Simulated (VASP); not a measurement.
Set up this calculation in VASP 6.6.1, as the native input.

- Task: single point
- Functional: PBEsol
- Potentials or basis: VASP PAW PBE potentials, release 64 (Mn_pv, S)
- Cutoff: 500 eV
- k mesh: 7 × 7 × 7
- Occupations: methfessel-paxton, width 0.15 eV
- Spin: collinear spin, ferromagnetic start
- Starting moments: [2.8, 0.0] μB
- Dipole correction: no
- Further INCAR settings: ALGO = Normal; EDIFF = 1e-06; NBANDS = 20

The structure of MnS lies in POSCAR:

```
MnS
1.0
    3.0465037491      0.0000000000      0.0000000000
    0.0000000000      3.0465037491      0.0000000000
    0.0000000000      0.0000000000      3.0465037491
Mn S
1 1
Direct
    0.5000000000      0.5000000000      0.5000000000
    0.0000000000      0.0000000000      0.0000000000
```

These files were run (other wordings do the same):

INCAR

```
SYSTEM = MnS
PREC = Accurate ; ENCUT = 500
EDIFF = 1E-6 ; ISMEAR = 1
SIGMA = 0.15 ; LREAL = .False.
LASPH = .True. ; NELM = 200
ALGO = Normal ; ISIF = 2
LWAVE = .False. ; LCHARG = .True.
ISPIN = 2 ; MAGMOM = 2.8 0
LORBIT = 11 ; LMAXMIX = 4
GGA = PS ; LELF = .True.
LVHAR = .True. ; NBANDS = 20
GGA_COMPAT = .False.
```

KPOINTS

```
Automatic mesh
0
Gamma
  7 7 7
  0 0 0
```

Potentials or basis: VASP PAW PBE potentials, release 64 (Mn_pv, S).

Command:

```bash
$ cat potpaw_PBE.64/Mn_pv/POTCAR potpaw_PBE.64/S/POTCAR > POTCAR
$ mpirun -np 1 vasp_std > vasp.out
```

Results of the run:

| Item | Value |
| --- | --- |
| Pressure | -10.8 GPa |
| Net moment | 3.14 μB per cell |
| Site moments | Mn +3.17; S -0.11 μB |
| Valence electrons inside the program's atomic spheres | Mn 11.48; S 3.61 |

Caveat: the cell stands under tension; the PAW data sets were made with another functional, which shifts forces and pressure a little; a cell with one magnetic atom can't hold antiferromagnetic order, which such compounds often take.

Wall time 20 s on 1 thread of Intel Xeon 8481C (shared host), peak memory 0.15 GiB.
